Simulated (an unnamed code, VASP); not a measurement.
## MnO in VASP and in the unnamed code

```xyz
8
Lattice="3.3717 0.0000 0.0000 -1.6859 2.9200 5.3855 0.0000 0.0000 10.7710" Properties=species:S:1:pos:R:3 pbc="T T T"
Mn    0.0000    1.9467   10.8300
Mn    1.6859    0.9733    2.7518
Mn    0.0000    1.9467    5.4445
Mn    1.6859    0.9733    8.1373
O     0.0000    1.9467   12.7931
O     1.6859    0.9733    4.7148
O     0.0000    1.9467    7.4076
O     1.6859    0.9733   10.1003
```

Alike in both runs: task single point; functional PBE; k mesh 6 × 6 × 6; occupations gaussian, width 0.05 eV; collinear spin; Hubbard terms Mn d U = 4.0 eV.

|  | VASP | unnamed code |
| --- | --- | --- |
| version | VASP 6.6.1 | unnamed code |
| potentials or method | VASP PAW PBE potentials, release 64 (Mn_pv, O) | scalar-relativistic, plane waves, PAW |
| plane-wave cutoff (eV) | 520 | 420 |
| valence electrons in the cell | 76 | 84 |

The unnamed code gave:

| Item | Value |
| --- | --- |
| gap on the k mesh at the Fermi level (eV) | 0.09 |
| least direct gap on the mesh (eV) | 0.09 |
| pressure (GPa) | 11.1 |
| rms of the force components (eV/Å) | 0.501 |
| net moment per atom (μB) | 2.50 |
| size of the moment on the site where the two differ most (μB) | 3.95 |

Q: What did VASP give for the same quantities?

A: gap on the k mesh at the Fermi level (eV): 0.13; least direct gap on the mesh (eV): 0.13; pressure (GPa): 10.9; rms of the force components (eV/Å): 0.519; net moment per atom (μB): 2.50; size of the moment on the site where the two differ most (μB): 4.59.

Site moments also hang on the region over which each program counts them. The programs project onto different local orbitals, so the same U acts differently, and such runs can settle in different states. VASP's potentials hold 76 valence electrons a cell and the unnamed code's 84, so a difference there can come from the potentials and not from the codes.

Run times:

|  | VASP | unnamed code |
| --- | --- | --- |
| wall time | not given | 21 s |
| run on | 1 core | 4 threads |
| processor | virtual AMD Turin | Arm Neoverse V1 |
| launch command | `mpirun -np 1 vasp_std > vasp.out` | `dft run input.yaml --threads 4 --pin off --max-ram 6144MiB --backend cpu --events-out ev --progress --plain --runs-dir out` |

Each time is that of a single run on a shared host, so it is rough. A time includes anything else that the run computed. The unnamed code was a development build.
